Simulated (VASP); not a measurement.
# Ta (Im-3m) in VASP: a series of runs

Runs on Ta. Level: PBEsol. Tasks: single point.

Program: VASP 6.6.1. These are calculated values, not measurements. Logs are shortened: lines on timing, memory, paths and dates and some standing lists are left out, and cuts for length are marked.

### Step 1. The cell of the first run

It takes space group Im-3m (No. 229, cubic). Conventional cell: a = 3.310 Å, b = 3.310 Å, c = 3.310 Å, α = 90.00°, β = 90.00°, γ = 90.00°. Ta (site symmetry m-3m) has 14 Ta at 2.87 to 3.31 Å within 3.8 Å.

### Step 2. Single point, PBEsol

Contents of INCAR:

```
SYSTEM = Ta
PREC = Accurate ; ENCUT = 500
EDIFF = 1E-6 ; ISMEAR = -4
SIGMA = 0.1 ; LREAL = .FALSE.
LASPH = .TRUE. ; NELM = 120
ALGO = Normal ; ISIF = 2
LWAVE = .FALSE. ; LCHARG = .TRUE.
GGA = PS ; LELF = .TRUE.
LVHAR = .TRUE. ; NBANDS = 12
GGA_COMPAT = .FALSE.
```

Contents of KPOINTS:

```
Automatic mesh
0
G
  14 14 14
  0 0 0
```

Contents of POSCAR:

```
Ta
1.0
   -1.6549986157      1.6549986157      1.6549986157
    1.6549986157     -1.6549986157      1.6549986157
    1.6549986157      1.6549986157     -1.6549986157
Ta
1
Direct
    0.0000000000      0.0000000000      0.0000000000
```

Potentials or basis: VASP PAW PBE potentials, release 64 (Ta_pv).

Launch:

```bash
cat potpaw_PBE.64/Ta_pv/POTCAR > POTCAR
mpirun -np 1 vasp_std > vasp.out
```

OUTCAR:

```text
SYSTEM = Ta
   PREC = Accurate
   ENCUT = 500
   EDIFF = 1E-6
   ISMEAR = -4
   LREAL = .FALSE.
   LASPH = .TRUE.
   NELM = 120
   ISIF = 2
   GGA = PS

 ion  position               nearest neighbor table
   1  0.000  0.000  0.000-

  LATTYP: Found a body centered cubic cell.
 ALAT       =     3.3099972314

  Lattice vectors:

 A1 = (  -1.6549986157,   1.6549986157,   1.6549986157)
 A2 = (   1.6549986157,  -1.6549986157,   1.6549986157)
 A3 = (   1.6549986157,   1.6549986157,  -1.6549986157)

Analysis of symmetry for initial positions (statically):
=====================================================================
 Subroutine PRICEL returns:
 Original cell was already a primitive cell.

 Routine SETGRP: Setting up the symmetry group for a
 body centered cubic supercell.

 Subroutine GETGRP returns: Found 48 space group operations
 (whereof 48 operations were pure point group operations)
 out of a pool of 48 trial point group operations.

The static configuration has the point symmetry O_h .

Analysis of symmetry for dynamics (positions and initial velocities):
=====================================================================
 Subroutine PRICEL returns:
 Original cell was already a primitive cell.

 Routine SETGRP: Setting up the symmetry group for a
 body centered cubic supercell.

 Subroutine GETGRP returns: Found 48 space group operations
 (whereof 48 operations were pure point group operations)
 out of a pool of 48 trial point group operations.

The dynamic configuration has the point symmetry O_h .

 Subroutine INISYM returns: Found 48 space group operations
 (whereof 48 operations are pure point group operations),
 and found     1 'primitive' translations

----------------------------------------------------------------------------------------

                                     Primitive cell

  volume of cell :      18.1323

  direct lattice vectors                    reciprocal lattice vectors
    -1.654998616  1.654998616  1.654998616     0.000000000  0.302115056  0.302115056
     1.654998616 -1.654998616  1.654998616     0.302115056  0.000000000  0.302115056
     1.654998616  1.654998616 -1.654998616     0.302115056  0.302115056  0.000000000

  length of vectors
     2.866541689  2.866541689  2.866541689     0.427255210  0.427255210  0.427255210

  position of ions in fractional coordinates (direct lattice)
     0.000000000  0.000000000  0.000000000

  ion indices of the primitive-cell ions
[... 79 lines left out ...]
   NSW    =      0    number of steps for IOM
   IBRION =     -1    ionic relax: 0-MD 1-quasi-New 2-CG
   NFREE  =      0    steps in history (QN), initial steepest desc. (CG)
   ISIF   =      2    stress and relaxation
   ISYM   =      2    0-nonsym 1-usesym 2-fastsym
   POTIM  = 0.5000    time-step for ionic-motion
   TEBEG  =    0.0;   TEEND  =   0.0 temperature during run
   PSTRESS=    0.0 pullay stress
   NELECT =      11.0000    total number of electrons
   NUPDOWN=      -1.0000    fix difference up-down
   EMIN   =  10.00;   EMAX   =-10.00  energy-range for DOS
   EFERMI =   0.00;   METHOD = LEGACY
   ISMEAR =    -4;   SIGMA  =   0.10  broadening in eV -4-tet -1-fermi 0-gaus
   EFERMI_NEDOS =   21; number of points for ismear=-14 and -15
   IALGO  =     38    algorithm
   IMIX   =      4    mixing-type and parameters
     AMIX     =   0.40;   BMIX     =  1.00
     AMIX_MAG =   1.60;   BMIX_MAG =  1.00
  volume/ion in A,a.u.               =      18.13       122.36
  Fermi-wavevector in a.u.,A,eV,Ry     =   1.385867  2.618908 26.131706  1.920626
  Thomas-Fermi vector in A             =   2.510236
   LORBIT       =      0    0 simple, 1 ext, 2 COOP (PROOUT), +10 PAW based schemes
   GGA     = PS    functional components
   LHFCALC =     F    Hartree Fock is set to
   AEXX    =    0.0000 exact exchange contribution
   IVDW    =     0    specifies the selected vdW correction
   LEPSILON=     F    determine dielectric tensor
   LRPA    =     F    only Hartree local field effects (RPA)
 non-spin polarized calculation
 Fermi weights with tetrahedron method witout Bloechl corrections
  energy-cutoff  :      500.00
  volume of cell :       18.13
 maximum number of plane-waves:       474
 NGX is ok and might be reduce to    24

 number of electron      11.0000001 magnetization

 Free energy of the ion-electron system (eV)
  ---------------------------------------------------
  ext. energy  EPLUGINS =         0.00000000
  ---------------------------------------------------
  free energy    TOTEN  =       -12.49116397 eV

  energy without entropy =      -12.49116397  energy(sigma->0) =      -12.49116397

 E-fermi :   5.2539     XC(G=0): -12.6950

 val. band max:        5.2891496186   @ k =   0.3571   0.1429   0.1429
 cond. band min:       5.2758676715   @ k =   0.0714   0.0714   0.0714
 fundamental gap:     -0.0132819471
 Fermi energy:         5.2539145216

 k-point     1 :       0.0000    0.0000    0.0000
  band No.  band energies     occupation
      1     -27.7893      2.00000
      2     -27.7893      2.00000
      3     -27.7893      2.00000
      4      -2.6358      2.00000
      5       5.9846      0.00000
      6       5.9846      0.00000
      7       5.9846      0.00000
      8       9.2314      0.00000
      9       9.2314      0.00000
     10      19.9003      0.00000
     11      20.2772      0.00000
     12      20.2772      0.00000
[... 331 lines left out ...]
 k-point    24 :       0.3571    0.2857    0.0000
  band No.  band energies     occupation
      1     -28.6758      2.00000
      2     -28.4994      2.00000
      3     -27.9340      2.00000
      4       2.7190      2.00000
      5       4.0189      2.00000
      6       4.5666      1.99368
      7       9.4494      0.00000
      8      10.0183      0.00000
      9      14.0929      0.00000
     10      16.2878      0.00000
     11      18.0742      0.00000
     12      19.9093      0.00000

 [... further k-points ...]
[... 5 lines left out ...]
  --------------------------------------------------------------------------------------
  -------------------------------------------------------------------------------------
  Total       -0.4775878     -0.4775878     -0.4775878     -0.0000000     -0.0000000      0.0000000
  in kB      -42.1998495    -42.1998495    -42.1998495     -0.0000000     -0.0000000      0.0000000
  external PRESSURE =     -42.1998495 kB  Pullay stress =       0.0000000 kB

 VOLUME and BASIS-vectors are now :
 -----------------------------------------------------------------------------
  energy-cutoff  :      500.00
  volume of cell :       18.13
      direct lattice vectors                 reciprocal lattice vectors
    -1.654998616  1.654998616  1.654998616     0.000000000  0.302115056  0.302115056
     1.654998616 -1.654998616  1.654998616     0.302115056  0.000000000  0.302115056
     1.654998616  1.654998616 -1.654998616     0.302115056  0.302115056  0.000000000

 POSITION                                       TOTAL-FORCE (eV/Angst)
 -----------------------------------------------------------------------------------
      0.00000      0.00000      0.00000         0.000000      0.000000      0.000000
 -----------------------------------------------------------------------------------
    total drift:                                0.000000      0.000000      0.000000

  FREE ENERGIE OF THE ION-ELECTRON SYSTEM (eV)
  ---------------------------------------------------
  free  energy   TOTEN  =       -12.4911639694 eV

  energy  without entropy=      -12.4911639694  energy(sigma->0) =      -12.49116397
```

OSZICAR:

```text
N       E                     dE             d eps       ncg     rms          rms(c)
DAV:   1     0.597189789276E+02    0.59719E+02   -0.59527E+03  2504   0.847E+02
DAV:   2    -0.119715581005E+02   -0.71691E+02   -0.70067E+02  2840   0.241E+02
DAV:   3    -0.130105533308E+02   -0.10390E+01   -0.10309E+01  2972   0.271E+01
DAV:   4    -0.130133264549E+02   -0.27731E-02   -0.27729E-02  2788   0.152E+00
DAV:   5    -0.130133365340E+02   -0.10079E-04   -0.10079E-04  2932   0.850E-02    0.136E+01
DAV:   6    -0.126116633711E+02    0.40167E+00   -0.31657E-01  2960   0.595E+00    0.654E+00
DAV:   7    -0.124926295845E+02    0.11903E+00   -0.28522E-01  2876   0.512E+00    0.361E-01
DAV:   8    -0.124912223253E+02    0.14073E-02   -0.92042E-03  2748   0.796E-01    0.158E-01
DAV:   9    -0.124911674347E+02    0.54891E-04   -0.16790E-04  2904   0.134E-01    0.237E-02
DAV:  10    -0.124911639775E+02    0.34572E-05   -0.35048E-06  2796   0.193E-02    0.244E-03
DAV:  11    -0.124911639694E+02    0.80406E-08   -0.11898E-07  1528   0.381E-03
   1 F= -.12491164E+02 E0= -.12491164E+02  d E =0.000000E+00
```

It used 20 s of CPU time on 1 thread of Intel Xeon 8481C (shared host).

Results:

- Free energy: -12.4912 eV
- Pressure: -4.2 GPa
- Band gap on the k mesh: zero (an odd number of electrons rules out a gap without spin polarisation)

Caveat: the cell stands under tension; the PAW data sets were made with another functional, which shifts forces and pressure a little; spin-orbit coupling is left out, which moves the levels of the heavy elements; tetrahedron occupations give inexact forces and stress in metals.

### Step 3. Single point, PBEsol

Contents of INCAR:

```
ALGO     = Normal         # electronic algorithm
EDIFF    = 1E-6           # SCF threshold, eV
ENCUT    = 500            # plane-wave cutoff, eV
GGA      = PS             # functional
GGA_COMPAT= False        
ISIF     = 2              # what is computed and relaxed
ISMEAR   = 0              # smearing method
LASPH    = True           # aspherical terms in the spheres
LCHARG   = False          # write CHGCAR
LREAL    = False          # projectors in reciprocal space
LWAVE    = False          # write WAVECAR
NBANDS   = 12             # bands
NELM     = 120            # most SCF steps
PREC     = Accurate       # precision mode
SIGMA    = 0.05           # smearing width, eV
```

Contents of KPOINTS:

```
k-points
0
Gamma
  14 14 14
```

POSCAR is that of step 2.

Potentials or basis: VASP PAW PBE potentials, release 64 (Ta_pv).

Launch:

```bash
cat potpaw_PBE.64/Ta_pv/POTCAR > POTCAR
mpirun -np 1 vasp_std > vasp.out
```

Run time: 15 s. Hardware: 1 thread of Intel Xeon (Emerald Rapids), shared host; peak memory 0.15 GiB.

The run converged. Its results:

```
Free energy            : -12.5514 eV
Pressure               : -5.0 GPa
Band gap on the k mesh : zero (an odd number of electrons rules out a gap without spin polarisation)
```

Levels at points of the mesh, in eV from the Fermi level:
```csv
k point,band 2,band 3,band 4,band 5,band 6,band 7,band 8,band 9
"(0.00, 0.00, 0.00)",-33.03,-33.03,-7.88,0.74,0.74,0.74,3.99,3.99
"(0.50, 0.00, 0.00)",-33.40,-33.04,-4.33,-1.51,1.61,3.87,4.89,7.76
"(0.50, 0.50, 0.50)",-33.84,-33.84,-3.75,-3.75,6.81,6.81,6.81,8.63
```

Caveat: the cell stands under tension; the PAW data sets were made with another functional, which shifts forces and pressure a little; spin-orbit coupling is left out, which moves the levels of the heavy elements.

(Continued in part 2 of 2.)

The gap in the log of VASP goes by the Fermi energy; the results here count the filled bands.